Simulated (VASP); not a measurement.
# Si2B3 (P-3m1) in VASP: vibrations by perturbation theory with PBE

Aim: the vibrations by perturbation theory of Si2B3 with PBE.

All numbers are computed with VASP 6.6.1; they aren't measurements. Logs are shortened: lines on timing, memory, paths and dates and some standing lists are left out, and cuts for length are marked.

### 1 The cell of the first run

Symmetry: P-3m1, No. 164, trigonal system. Conventional cell: a = 3.071 Å, b = 3.071 Å, c = 5.786 Å, α = 90.00°, β = 90.00°, γ = 120.00°. Within 2.6 Å of Si (site symmetry 3m) lie 7 B at 1.96 to 2.41 Å. Within 2.8 Å of B (site symmetry -3m) lie 6 Si at 2.08 Å. B (site symmetry 3m) has 3 B at 1.80 Å and 4 Si at 1.96 to 2.41 Å within 2.5 Å.

### 2 Vibrations by perturbation theory, PBE

File INCAR:

```
ALGO = Normal
EDIFF = 1E-8
ENCUT = 500
GGA = PE
GGA_COMPAT = F
IBRION = 8
ISIF = 2
ISMEAR = 0
LASPH = T
LCHARG = F
LREAL = F
LWAVE = F
NBANDS = 16
NELM = 120
NSW = 1
PREC = Accurate
SIGMA = 0.1
```

File KPOINTS:

```
k-points
0
Gamma
  12 12 6
```

File POSCAR:

```
Si2B3
1.0
    3.0707504685      0.0000000000      0.0000000000
   -1.5353752343      2.6593479144      0.0000000000
    0.0000000000      0.0000000000      5.7861654855
Si B
2 3
Direct
    0.6666666667      0.3333333333      0.8107630390
    0.3333333333      0.6666666667      0.1892369610
    0.0000000000      0.0000000000      0.0000000000
    0.3333333333      0.6666666667      0.5288123466
    0.6666666667      0.3333333333      0.4711876534
```

Potentials or basis: VASP PAW PBE potentials, release 64 (Si, B).

Run with:

```console
cat potpaw_PBE.64/Si/POTCAR potpaw_PBE.64/B/POTCAR > POTCAR
mpirun -np 1 vasp_std > vasp.out
```

OUTCAR:

```text
EDIFF = 1E-8
   ENCUT = 500
   GGA = PE
   IBRION = 8
   ISIF = 2
   ISMEAR = 0
   LASPH = T
   LREAL = F
   NELM = 120
   NSW = 1
   PREC = Accurate

 ion  position               nearest neighbor table
   1  0.667  0.333  0.811-   5 1.96   3 2.08   3 2.08   3 2.08   4 2.41   4 2.41   4 2.41   2 2.82
                             2 2.82   2 2.82
   2  0.333  0.667  0.189-   4 1.96   3 2.08   3 2.08   3 2.08   5 2.41   5 2.41   5 2.41   1 2.82
                             1 2.82   1 2.82
   3  0.000  0.000  0.000-   1 2.08   2 2.08   1 2.08   2 2.08   1 2.08   2 2.08
   4  0.333  0.667  0.529-   5 1.80   5 1.80   5 1.80   2 1.96   1 2.41   1 2.41   1 2.41
   5  0.667  0.333  0.471-   4 1.80   4 1.80   4 1.80   1 1.96   2 2.41   2 2.41   2 2.41

  LATTYP: Found a hexagonal cell.
 ALAT       =     3.0707504685
 C/A-ratio  =     1.8842838403

  Lattice vectors:

 A1 = (   3.0707504685,   0.0000000000,   0.0000000000)
 A2 = (  -1.5353752343,   2.6593479144,   0.0000000000)
 A3 = (   0.0000000000,   0.0000000000,   5.7861654855)

Analysis of symmetry for initial positions (statically):
=====================================================================
 Subroutine PRICEL returns:
 Original cell was already a primitive cell.

 Routine SETGRP: Setting up the symmetry group for a
 hexagonal supercell.

 Subroutine GETGRP returns: Found 12 space group operations
 (whereof 12 operations were pure point group operations)
 out of a pool of 24 trial point group operations.

The static configuration has the point symmetry D_3d.

Analysis of symmetry for dynamics (positions and initial velocities):
=====================================================================
 Subroutine PRICEL returns:
 Original cell was already a primitive cell.

 Routine SETGRP: Setting up the symmetry group for a
 hexagonal supercell.

 Subroutine GETGRP returns: Found 12 space group operations
 (whereof 12 operations were pure point group operations)
 out of a pool of 24 trial point group operations.

The dynamic configuration has the point symmetry D_3d.

 Subroutine INISYM returns: Found 12 space group operations
 (whereof 12 operations are pure point group operations),
 and found     1 'primitive' translations

----------------------------------------------------------------------------------------

                                     Primitive cell

  volume of cell :      47.2509

  direct lattice vectors                    reciprocal lattice vectors
     3.070750468  0.000000000  0.000000000     0.325653292  0.188016016  0.000000000
    -1.535375234  2.659347914  0.000000000     0.000000000  0.376032032  0.000000000
     0.000000000  0.000000000  5.786165485     0.000000000  0.000000000  0.172826028

[... 606 lines left out ...]

  FORCE on cell =-STRESS in cart. coord.  units (eV):
  Direction    XX          YY          ZZ          XY          YZ          ZX
  --------------------------------------------------------------------------------------
  -------------------------------------------------------------------------------------
  Total       -0.0008666     -0.0008666     -0.0369640      0.0000000     -0.0000000      0.0000000
  in kB       -0.0293843     -0.0293843     -1.2533704      0.0000000     -0.0000000      0.0000000
  external PRESSURE =      -0.4373797 kB  Pullay stress =       0.0000000 kB

 VOLUME and BASIS-vectors are now :
 -----------------------------------------------------------------------------
  energy-cutoff  :      500.00
  volume of cell :       47.25
      direct lattice vectors                 reciprocal lattice vectors
     3.070750468  0.000000000  0.000000000     0.325653292  0.188016016  0.000000000
    -1.535375234  2.659347914  0.000000000     0.000000000  0.376032032  0.000000000
     0.000000000  0.000000000  5.786165485     0.000000000  0.000000000  0.172826028

 POSITION                                       TOTAL-FORCE (eV/Angst)
 -----------------------------------------------------------------------------------
      1.53538      0.88645      4.69121         0.000000     -0.000000     -0.006117
     -0.00000      1.77290      1.09496         0.000000      0.000000      0.006117
      0.00000      0.00000      0.00000         0.000000     -0.000000      0.000000
     -0.00000      1.77290      3.05980        -0.000000      0.000000     -0.003919
      1.53538      0.88645      2.72637         0.000000     -0.000000      0.003919
 -----------------------------------------------------------------------------------
    total drift:                                0.000000     -0.000000      0.000000

  FREE ENERGIE OF THE ION-ELECTRON SYSTEM (eV)
  ---------------------------------------------------
  free  energy   TOTEN  =       -29.4339430182 eV

  energy  without entropy=      -29.4273686981  energy(sigma->0) =      -29.43065586

[... ionic steps 2 to 12 ...]

--------------------------------------- Ionic step       13  -------------------------------------------

------------------------ aborting loop because EDIFF is reached ----------------------------------------

[... ionic steps 14 to 14 ...]

--------------------------------------- Ionic step       15  -------------------------------------------

 Free energy of the ion-electron system (eV)
  ---------------------------------------------------
  ---------------------------------------------------
  free energy    TOTEN  =        -0.05015863 eV

  energy without entropy =       -0.05015740

------------------------ aborting loop because EDIFF is reached ----------------------------------------

 INTERNAL STRAIN TENSOR  FOR ION    4  DIRECTION 3   (eV/Angst):
 -----------------------------------------------------------------------------
    -1.80765  0.00000  0.00000
     0.00000 -1.80765 -0.00000
     0.00000  0.00000-20.79579

 INTERNAL STRAIN TENSOR FOR ION    5 for displacements in x,y,z  (eV/Angst):
          X           Y           Z          XY          YZ          ZX
  --------------------------------------------------------------------------------
  x    -0.00000     0.00000    -0.00000     0.25578    -0.00000     2.65466
  y     0.25578    -0.25578    -0.00000     0.00000     2.57532    -0.00000
  z     1.80765     1.80765    20.79579    -0.00000     0.00000     0.00000

 SECOND DERIVATIVES (NOT SYMMETRIZED)
 ------------------------------------
               1X          1Y          1Z          2X          2Y          2Z          3X          3Y          3Z          4X          4Y          4Z          5X          5Y          5Z
  1X    -4.831931    0.000000   -0.000000   -0.439224    0.000000    0.000000    4.932886   -0.000000   -0.000000    0.683679   -0.000000    0.000000   -0.345410    0.000000    0.000000
  1Y     0.000000   -4.831931    0.000000    0.000000   -0.439224    0.000000   -0.000000    4.932886    0.000000   -0.000000    0.683679    0.000000    0.000000   -0.345410    0.000000
  1Z     0.000000    0.000000  -19.164446   -0.000000   -0.000000    4.818500    0.000000   -0.000000    3.753333   -0.000000   -0.000000   -0.433385    0.000000    0.000000   11.025998
  2X    -0.439224    0.000000    0.000000   -4.831931    0.000000   -0.000000    4.932886   -0.000000   -0.000000   -0.345410    0.000000    0.000000    0.683679   -0.000000    0.000000
  2Y     0.000000   -0.439224    0.000000    0.000000   -4.831931    0.000000   -0.000000    4.932886    0.000000    0.000000   -0.345410    0.000000   -0.000000    0.683679    0.000000
  2Z    -0.000000   -0.000000    4.818500    0.000000    0.000000  -19.164446    0.000000   -0.000000    3.753333    0.000000    0.000000   11.025998   -0.000000   -0.000000   -0.433385
  3X     4.944842   -0.000000    0.000000    4.944842   -0.000000    0.000000  -10.666693    0.000000    0.000000    0.388505   -0.000000    0.000000    0.388505   -0.000000    0.000000
  3Y    -0.000000    4.944842    0.000000   -0.000000    4.944842    0.000000    0.000000  -10.666693    0.000000   -0.000000    0.388505    0.000000   -0.000000    0.388505    0.000000
  3Z     0.000000    0.000000    3.753060   -0.000000    0.000000    3.753060    0.000000    0.000000  -12.531876    0.000000    0.000000    2.512878    0.000000    0.000000    2.512878
  4X     0.680859   -0.000000   -0.000000   -0.347007    0.000000    0.000000    0.393323   -0.000000   -0.000000  -12.053592    0.000000    0.000000   11.326417   -0.000000   -0.000000
  4Y    -0.000000    0.680859    0.000000    0.000000   -0.347007    0.000000   -0.000000    0.393323    0.000000    0.000000  -12.053592    0.000000   -0.000000   11.326417    0.000000
  4Z    -0.000000    0.000000   -0.428242    0.000000    0.000000   11.024191   -0.000000    0.000000    2.512576   -0.000000    0.000000  -15.059274    0.000000    0.000000    1.950749
  5X    -0.347007    0.000000    0.000000    0.680859   -0.000000   -0.000000    0.393323   -0.000000   -0.000000   11.326417   -0.000000   -0.000000  -12.053592    0.000000    0.000000
  5Y     0.000000   -0.347007    0.000000   -0.000000    0.680859    0.000000   -0.000000    0.393323    0.000000   -0.000000   11.326417    0.000000    0.000000  -12.053592    0.000000
  5Z     0.000000    0.000000   11.024191   -0.000000    0.000000   -0.428242   -0.000000    0.000000    2.512576    0.000000    0.000000    1.950749   -0.000000    0.000000  -15.059274

 Eigenvectors and eigenvalues of the dynamical matrix
 ----------------------------------------------------

   1 f  =   22.999282 THz   144.508749 2PiTHz  767.173461 cm-1    95.117344 meV
             X         Y         Z           dx          dy          dz
      1.535375  0.886449  4.691209     0.015261   -0.014099   -0.000000
     -0.000000  1.772899  1.094956    -0.015261    0.014099    0.000000
      0.000000  0.000000  0.000000    -0.000000    0.000000    0.000000
     -0.000000  1.772899  3.059796    -0.519156    0.479630   -0.000000
      1.535375  0.886449  2.726370     0.519156   -0.479630    0.000000
[... 105 lines left out ...]
  15 f/i=    0.003856 THz     0.024227 2PiTHz    0.128618 cm-1     0.015947 meV
             X         Y         Z           dx          dy          dz
      1.535375  0.886449  4.691209    -0.555187   -0.094343    0.000000
     -0.000000  1.772899  1.094956    -0.555187   -0.094343    0.000000
      0.000000  0.000000  0.000000    -0.344210   -0.058492    0.000000
     -0.000000  1.772899  3.059796    -0.344229   -0.058495    0.000000
      1.535375  0.886449  2.726370    -0.344229   -0.058495    0.000000

--------------------------------------------------------------------------------------------------------

 ELASTIC MODULI CONTR FROM IONIC RELAXATION (kBar)
 Direction    XX          YY          ZZ          XY          YZ          ZX
 --------------------------------------------------------------------------------
 XX        -674.7890     72.9766    -92.3899      0.0000    500.4436     -0.0000
 YY          72.9766   -674.7890    -92.3899      0.0000   -500.4436      0.0000
 ZZ         -92.3899    -92.3899  -1735.6315      0.0000      0.0000      0.0000
 XY           0.0000      0.0000      0.0000   -373.8828      0.0000    497.4736
 YZ         500.4436   -500.4436      0.0000      0.0000   -694.5507      0.0000
 ZX          -0.0000      0.0000      0.0000    497.4736      0.0000   -687.9498
 --------------------------------------------------------------------------------
```

Wall time 7.1 min (1 thread of Intel Xeon 6975P-C (Granite Rapids), shared host); peak memory 0.65 GiB.

Results:

```yaml
Highest_phonon_frequency_at_Γ: 767 cm⁻¹
```

Phonon frequencies in cm⁻¹ (negative: imaginary):
```
              q point                                            frequencies
(0.000, 0.000, 0.000)  0 0 0 154 154 205 205 355 560 560 587 663 731 767 767
```
